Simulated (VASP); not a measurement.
# Li2Ag3 (Pm-3m) in VASP: further runs

Runs on Li2Ag3. Level: PBE. Tasks: single point.

Program: VASP 6.6.1. These are calculated values, not measurements. Logs are shortened: lines on timing, memory, paths and dates and some standing lists are left out, and cuts for length are marked.

**1. The cell of the first run**

It takes space group Pm-3m (No. 221, cubic). The conventional cell has a = 3.674 Å, b = 3.674 Å, c = 3.674 Å, α = 90.00°, β = 90.00°, γ = 90.00°. Li (site symmetry m-3m) has 6 Ag at 1.84 Å within 2.4 Å. Li (site symmetry m-3m) has 12 Ag at 2.60 Å and 8 Li at 3.18 Å within 3.4 Å. Within 2.4 Å of Ag (site symmetry 4/mmm) lie 2 Li at 1.84 Å.

The cell was generated, and may not be a known phase.

**2. Single point, PBE**

INCAR

```
SYSTEM = Li2Ag3
PREC = Accurate
ENCUT = 750
EDIFF = 1E-6
ISMEAR = 0
SIGMA = 0.1
LREAL = .FALSE.
LASPH = .TRUE.
NELM = 120
ALGO = Normal
ISIF = 2
LWAVE = .FALSE.
LCHARG = .FALSE.
GGA = PE
NBANDS = 28
GGA_COMPAT = .FALSE.
```

KPOINTS

```
Automatic mesh
0
G
  6 6 6
  0 0 0
```

POSCAR

```
Li2Ag3
1.0
    3.6740751100      0.0000000000      0.0000000000
    0.0000000000      3.6740751100      0.0000000000
    0.0000000000      0.0000000000      3.6740751100
Li Ag
2 3
Direct
    0.0000000000      0.0000000000      0.0000000000
    0.5000000000      0.5000000000      0.5000000000
    0.5000000000      0.0000000000      0.0000000000
    0.0000000000      0.5000000000      0.0000000000
    0.0000000000      0.0000000000      0.5000000000
```

Potentials or basis: VASP PAW PBE potentials, release 64 (Li_sv, Ag).

Started as:

```console
cat potpaw_PBE.64/Li_sv/POTCAR potpaw_PBE.64/Ag/POTCAR > POTCAR
mpirun -np 1 vasp_std > vasp.out
```

OUTCAR:

```text
SYSTEM = Li2Ag3
   PREC = Accurate
   ENCUT = 750
   EDIFF = 1E-6
   ISMEAR = 0
   LREAL = .FALSE.
   LASPH = .TRUE.
   NELM = 120
   ISIF = 2
   GGA = PE

 ion  position               nearest neighbor table
   1  0.000  0.000  0.000-   3 1.84   4 1.84   5 1.84   5 1.84   4 1.84   3 1.84
   2  0.500  0.500  0.500-   3 2.60   4 2.60   5 2.60   3 2.60   4 2.60   3 2.60   5 2.60   3 2.60
                             4 2.60   5 2.60   4 2.60   5 2.60
   3  0.500  0.000  0.000-   1 1.84   1 1.84   4 2.60   5 2.60   2 2.60   5 2.60   2 2.60   4 2.60
                             2 2.60   2 2.60   4 2.60   5 2.60   5 2.60   4 2.60
   4  0.000  0.500  0.000-   1 1.84   1 1.84   3 2.60   5 2.60   2 2.60   5 2.60   2 2.60   3 2.60
                             5 2.60   5 2.60   2 2.60   3 2.60   2 2.60   3 2.60
   5  0.000  0.000  0.500-   1 1.84   1 1.84   3 2.60   4 2.60   2 2.60   3 2.60   4 2.60   2 2.60
                             4 2.60   4 2.60   2 2.60   3 2.60   3 2.60   2 2.60

  LATTYP: Found a simple cubic cell.
 ALAT       =     3.6740751100

  Lattice vectors:

 A1 = (   3.6740751100,   0.0000000000,   0.0000000000)
 A2 = (   0.0000000000,   3.6740751100,   0.0000000000)
 A3 = (   0.0000000000,   0.0000000000,   3.6740751100)

Analysis of symmetry for initial positions (statically):
=====================================================================
 Subroutine PRICEL returns:
 Original cell was already a primitive cell.

 Routine SETGRP: Setting up the symmetry group for a
 simple cubic supercell.

 Subroutine GETGRP returns: Found 48 space group operations
 (whereof 48 operations were pure point group operations)
 out of a pool of 48 trial point group operations.

The static configuration has the point symmetry O_h .

Analysis of symmetry for dynamics (positions and initial velocities):
=====================================================================
 Subroutine PRICEL returns:
 Original cell was already a primitive cell.

 Routine SETGRP: Setting up the symmetry group for a
 simple cubic supercell.

 Subroutine GETGRP returns: Found 48 space group operations
 (whereof 48 operations were pure point group operations)
 out of a pool of 48 trial point group operations.

The dynamic configuration has the point symmetry O_h .

 Subroutine INISYM returns: Found 48 space group operations
 (whereof 48 operations are pure point group operations),
 and found     1 'primitive' translations

----------------------------------------------------------------------------------------

                                     Primitive cell

  volume of cell :      49.5957

  direct lattice vectors                    reciprocal lattice vectors
     3.674075110  0.000000000  0.000000000     0.272177343  0.000000000  0.000000000
     0.000000000  3.674075110  0.000000000     0.000000000  0.272177343  0.000000000
     0.000000000  0.000000000  3.674075110     0.000000000  0.000000000  0.272177343

  length of vectors
     3.674075110  3.674075110  3.674075110     0.272177343  0.272177343  0.272177343

  position of ions in fractional coordinates (direct lattice)
     0.000000000  0.000000000  0.000000000
     0.500000000  0.500000000  0.500000000
     0.500000000  0.000000000  0.000000000
     0.000000000  0.500000000  0.000000000
     0.000000000  0.000000000  0.500000000

  ion indices of the primitive-cell ions
   primitive index   ion index
                 1           1
                 2           2
                 3           3
                 4           4
                 5           5

----------------------------------------------------------------------------------------

 KPOINTS: Automatic mesh

Automatic generation of k-mesh.
 Grid dimensions read from file:
 generate k-points for:    6    6    6

 Generating k-lattice:

  Cartesian coordinates                     Fractional coordinates (reciprocal lattice)
     0.045362890  0.000000000  0.000000000     0.166666667  0.000000000  0.000000000
     0.000000000  0.045362890  0.000000000     0.000000000  0.166666667  0.000000000
     0.000000000  0.000000000  0.045362890     0.000000000  0.000000000  0.166666667

  Length of vectors
     0.045362890  0.045362890  0.045362890

  Shift w.r.t. Gamma in fractional coordinates (k-lattice)
     0.000000000  0.000000000  0.000000000

 Subroutine IBZKPT returns following result:
 ===========================================

 Found     20 irreducible k-points:

 Following reciprocal coordinates:
            Coordinates               Weight
  0.000000  0.000000  0.000000      1.000000
  0.166667  0.000000  0.000000      6.000000
  0.333333  0.000000  0.000000      6.000000
  0.500000  0.000000  0.000000      3.000000
  0.166667  0.166667  0.000000     12.000000
  0.333333  0.166667  0.000000     24.000000
[... 12 lines left out ...]
  0.500000  0.500000  0.333333      6.000000
  0.500000  0.500000  0.500000      1.000000
   k-points           NKPTS =     20   k-points in BZ     NKDIM =     20   number of bands    NBANDS=     28
   number of dos      NEDOS =    301   number of ions     NIONS =      5
   total plane-waves  NPLWV =  46656
   dimension x,y,z NGX =    36 NGY =   36 NGZ =   36
   dimension x,y,z NGXF=    72 NGYF=   72 NGZF=   72
   ions per type =               2   3
   NGX,Y,Z   is equivalent  to a cutoff of  16.29, 16.29, 16.29 a.u.
   NGXF,Y,Z  is equivalent  to a cutoff of  32.58, 32.58, 32.58 a.u.
 SYSTEM =  Li2Ag3
   PREC   = accura    normal or accurate (medium, high low for compatibility)
   ISTART =      0    job   : 0-new  1-cont  2-samecut
   ICHARG =      2    charge: 1-file 2-atom 10-const
   ISPIN  =      1    spin polarized calculation?
   LNONCOLLINEAR =      F non collinear calculations
   LSORBIT =      F    spin-orbit coupling
   LASPH  =      T    aspherical Exc in radial PAW
   ENCUT  =  750.0 eV  55.12 Ry    7.42 a.u.   8.20  8.20  8.20*2*pi/ulx,y,z
   NELM   =    120;   NELMIN=  2; NELMDL= -5     # of ELM steps
   EDIFF  = 0.1E-05   stopping-criterion for ELM
   LREAL  =      F    real-space projection
   EDIFFG = 0.1E-04   stopping-criterion for IOM
   NSW    =      0    number of steps for IOM
   IBRION =     -1    ionic relax: 0-MD 1-quasi-New 2-CG
   NFREE  =      0    steps in history (QN), initial steepest desc. (CG)
   ISIF   =      2    stress and relaxation
   ISYM   =      2    0-nonsym 1-usesym 2-fastsym
   POTIM  = 0.5000    time-step for ionic-motion
   TEBEG  =    0.0;   TEEND  =   0.0 temperature during run
   PSTRESS=    0.0 pullay stress
   NELECT =      39.0000    total number of electrons
   NUPDOWN=      -1.0000    fix difference up-down
   EMIN   =  10.00;   EMAX   =-10.00  energy-range for DOS
   EFERMI =   0.00;   METHOD = LEGACY
   ISMEAR =     0;   SIGMA  =   0.10  broadening in eV -4-tet -1-fermi 0-gaus
   EFERMI_NEDOS =   21; number of points for ismear=-14 and -15
   IALGO  =     38    algorithm
   IMIX   =      4    mixing-type and parameters
     AMIX     =   0.40;   BMIX     =  1.00
     AMIX_MAG =   1.60;   BMIX_MAG =  1.00
  volume/ion in A,a.u.               =       9.92        66.94
  Fermi-wavevector in a.u.,A,eV,Ry     =   1.511060  2.855489 31.066208  2.283302
  Thomas-Fermi vector in A             =   2.621167
   LORBIT       =      0    0 simple, 1 ext, 2 COOP (PROOUT), +10 PAW based schemes
   GGA     = PE    functional components
   LHFCALC =     F    Hartree Fock is set to
   AEXX    =    0.0000 exact exchange contribution
   IVDW    =     0    specifies the selected vdW correction
   LEPSILON=     F    determine dielectric tensor
   LRPA    =     F    only Hartree local field effects (RPA)
 non-spin polarized calculation
 Gauss-broadening in eV      SIGMA  =   0.10
  energy-cutoff  :      750.00
  volume of cell :       49.60
 maximum number of plane-waves:      2360
 NGX is ok and might be reduce to    36

 number of electron      39.0000000 magnetization

 Free energy of the ion-electron system (eV)
  ---------------------------------------------------
  ext. energy  EPLUGINS =         0.00000000
  ---------------------------------------------------
  free energy    TOTEN  =        -1.76559558 eV

  energy without entropy =       -1.75595401  energy(sigma->0) =       -1.76077479

 E-fermi :  12.4744     XC(G=0): -13.2204

 val. band max:       12.4515762088   @ k =   0.5000   0.3333   0.3333
 cond. band min:      12.4929923439   @ k =   0.1667   0.1667   0.1667
 fundamental gap:      0.0414161352
 Fermi energy:        12.4743895861

 k-point     1 :       0.0000    0.0000    0.0000
  band No.  band energies     occupation
      1     -36.3349      2.00000
      2     -33.5305      2.00000
      3       3.1126      2.00000
      4       3.1126      2.00000
      5       3.1126      2.00000
      6       3.2231      2.00000
[... 20 lines left out ...]
     27      24.6382      0.00000
     28      25.3094      0.00000

 k-point     2 :       0.1667    0.0000    0.0000
  band No.  band energies     occupation
      1     -36.3187      2.00000
      2     -33.5300      2.00000
      3       3.1728      2.00000
      4       3.3009      2.00000
      5       3.3009      2.00000
      6       3.4984      2.00000
[... 20 lines left out ...]
     27      24.0875      0.00000
     28      24.5969      0.00000

 k-point     3 :       0.3333    0.0000    0.0000
  band No.  band energies     occupation
      1     -36.2863      2.00000
      2     -33.5291      2.00000
      3       3.3033      2.00000
      4       3.8555      2.00000
      5       3.8555      2.00000
      6       3.8861      2.00000
[... 20 lines left out ...]
     27      22.7926      0.00000
     28      24.3955      0.00000

 k-point     4 :       0.5000    0.0000    0.0000
  band No.  band energies     occupation
      1     -36.2701      2.00000
      2     -33.5287      2.00000
      3       3.3747      2.00000
      4       3.9411      2.00000
      5       4.5889      2.00000
      6       4.6036      2.00000
[... 20 lines left out ...]
     27      23.0327      0.00000
     28      24.8885      0.00000

 k-point     5 :       0.1667    0.1667    0.0000
  band No.  band energies     occupation
      1     -36.3026      2.00000
      2     -33.5296      2.00000
      3       3.2346      2.00000
      4       3.2417      2.00000
      5       3.4863      2.00000
      6       3.8377      2.00000
[... 20 lines left out ...]
     27      22.8640      0.00000
     28      24.0825      0.00000

 k-point     6 :       0.3333    0.1667    0.0000
  band No.  band energies     occupation
      1     -36.2703      2.00000
      2     -33.5288      2.00000
      3       3.3884      2.00000
      4       3.4445      2.00000
      5       4.0055      2.00000
      6       4.1503      2.00000
[... 339 lines left out ...]
      5       3.0581      2.00000
      6       4.3030      2.00000
[... 20 lines left out ...]
     27      26.2287      0.00000
     28      26.4435      0.00000

 k-point    18 :       0.5000    0.3333    0.3333
  band No.  band energies     occupation
      1     -36.1748      2.00000
      2     -33.5279      2.00000
      3       2.5120      2.00000
      4       2.5862      2.00000
      5       2.8936      2.00000
      6       4.1506      2.00000
[... 20 lines left out ...]
     27      26.7672      0.00000
     28      26.8866      0.00000

 k-point    19 :       0.5000    0.5000    0.3333
  band No.  band energies     occupation
      1     -36.1589      2.00000
      2     -33.5279      2.00000
      3       2.4033      2.00000
      4       2.4033      2.00000
      5       2.5357      2.00000
      6       3.9894      2.00000
[... 20 lines left out ...]
     27      27.1685      0.00000
     28      27.4390      0.00000

 k-point    20 :       0.5000    0.5000    0.5000
  band No.  band energies     occupation
      1     -36.1431      2.00000
      2     -33.5279      2.00000
      3       2.2225      2.00000
      4       2.2225      2.00000
      5       2.2225      2.00000
      6       3.8255      2.00000
[... 20 lines left out ...]
     27      27.8661      0.00000
     28      27.8661      0.00000

------------------------ aborting loop because EDIFF is reached ----------------------------------------

  FORCE on cell =-STRESS in cart. coord.  units (eV):
  Direction    XX          YY          ZZ          XY          YZ          ZX
  --------------------------------------------------------------------------------------
  -------------------------------------------------------------------------------------
  Total       37.2499508     37.2499508     37.2499508     -0.0000000      0.0000000     -0.0000000
  in kB     1203.3506430   1203.3506430   1203.3506430     -0.0000000      0.0000000     -0.0000000
  external PRESSURE =    1203.3506430 kB  Pullay stress =       0.0000000 kB

 VOLUME and BASIS-vectors are now :
 -----------------------------------------------------------------------------
  energy-cutoff  :      750.00
  volume of cell :       49.60
      direct lattice vectors                 reciprocal lattice vectors
     3.674075110  0.000000000  0.000000000     0.272177343  0.000000000  0.000000000
     0.000000000  3.674075110  0.000000000     0.000000000  0.272177343  0.000000000
     0.000000000  0.000000000  3.674075110     0.000000000  0.000000000  0.272177343

 POSITION                                       TOTAL-FORCE (eV/Angst)
 -----------------------------------------------------------------------------------
      0.00000      0.00000      0.00000         0.000000      0.000000      0.000000
      1.83704      1.83704      1.83704         0.000000      0.000000      0.000000
      1.83704      0.00000      0.00000         0.000000      0.000000      0.000000
      0.00000      1.83704      0.00000         0.000000      0.000000      0.000000
      0.00000      0.00000      1.83704         0.000000      0.000000      0.000000
 -----------------------------------------------------------------------------------
    total drift:                                0.000000      0.000000     -0.000000

  FREE ENERGIE OF THE ION-ELECTRON SYSTEM (eV)
  ---------------------------------------------------
  free  energy   TOTEN  =        -1.7655955775 eV

  energy  without entropy=       -1.7559540093  energy(sigma->0) =       -1.76077479
```

Run time: 46 s. Hardware: 1 thread of Intel Xeon (Emerald Rapids), shared host; peak memory 0.22 GiB.

What came out:

| Quantity | Value |
| --- | --- |
| Free energy | -1.7656 eV |
| Pressure | 120.3 GPa |
| Band gap on the k mesh | zero (an odd number of electrons rules out a gap without spin polarisation) |

Caveat: atoms lie so close that the PAW spheres overlap strongly, which falsifies energies and pressures; the cell stands under pressure.

**3. Single point, PBE**

This run uses another cell than the first one, of 19.54 Å³/atom.

INCAR

```
SYSTEM = Li2Ag3
PREC = Accurate
ENCUT = 750
EDIFF = 1E-6
ISMEAR = 0
SIGMA = 0.1
LREAL = .False.
LASPH = .True.
NELM = 120
ALGO = Normal
ISIF = 2
LWAVE = .False.
LCHARG = .False.
GGA = PE
NBANDS = 28
GGA_COMPAT = .False.
```

KPOINTS

```
regular mesh
0
Gamma
  8 8 8
  0 0 0
```

POSCAR: that of step 2 with these lines changed.

```diff
@@ -2,5 +2,5 @@
 1.0
-    3.6740751100      0.0000000000      0.0000000000
-    0.0000000000      3.6740751100      0.0000000000
-    0.0000000000      0.0000000000      3.6740751100
+    4.6056766241      0.0000000000      0.0000000000
+    0.0000000000      4.6056766241      0.0000000000
+    0.0000000000      0.0000000000      4.6056766241
 Li Ag
```

Potentials or basis: VASP PAW PBE potentials, release 64 (Li_sv, Ag).

Started as:

```console
cat potpaw_PBE.64/Li_sv/POTCAR potpaw_PBE.64/Ag/POTCAR > POTCAR
mpirun -np 1 vasp_std > vasp.out
```

Run time: 94 s. Hardware: 1 thread of Intel Xeon (Emerald Rapids), shared host; peak memory 0.34 GiB.

It converged, with:

| Quantity | Value |
| --- | --- |
| Free energy | -10.9527 eV |
| Pressure | 0.1 GPa |
| Band gap on the k mesh | zero (an odd number of electrons rules out a gap without spin polarisation) |

Levels at points of the mesh, in eV from the Fermi level:
```
           k point  band 16  band 17  band 18  band 19  band 20  band 21  band 22  band 23
(0.00, 0.00, 0.00)    -3.56    -3.56    -3.49     0.51     0.51     0.51     3.11     3.11
(0.50, 0.00, 0.00)    -3.82    -3.56    -3.54    -3.51     2.42     2.42     3.88     4.18
(0.50, 0.50, 0.00)    -4.07    -3.86    -2.03    -1.56    -1.56    -0.18     4.30     5.84
(0.50, 0.50, 0.50)    -3.58    -3.58    -0.06     0.03     0.03     0.03     0.35     0.35
```

The gap in the log of VASP goes by the Fermi energy; the results here count the filled bands.